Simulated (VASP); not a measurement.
AlN, 2 atoms in the cell. It takes space group I-4m2 (No. 119, tetragonal). The conventional cell has a = 3.040 Å, b = 3.040 Å, c = 4.389 Å, α = 90.00°, β = 90.00°, γ = 90.00°. Al (site symmetry -4m2) has 4 N at 1.87 Å within 2.5 Å. N (site symmetry -4m2) has 4 Al at 1.87 Å within 2.5 Å.  This cell differs from its parent crystal: strained cell.

```yaml
Program: VASP 6.6.1
Task: single point
Functional: LDA
Potentials_or_basis: VASP PAW LDA potentials, release 64 (Al, N)
Cutoff: 600 eV
k_mesh: 8 × 8 × 8
Occupations: gaussian, width 0.02 eV
Spin: no spin polarisation
Dipole_correction: no
Further_INCAR_settings: ALGO = Normal; EDIFF = 1e-06; NBANDS = 11
```

Potentials or basis: VASP PAW LDA potentials, release 64 (Al, N).

Launch:

```bash
$ cat potpaw_LDA.64/Al/POTCAR potpaw_LDA.64/N/POTCAR > POTCAR
$ mpirun -np 1 vasp_std > vasp.out
```

Hardware: 1 thread of Intel Xeon 8481C, on a shared host.

Problem. How long does it take, and how much memory?

Solution. It took 29 s on 1 thread of Intel Xeon 8481C, with other jobs on the host, peak memory 0.14 GiB. Counts: scf iterations 12, k points 59.
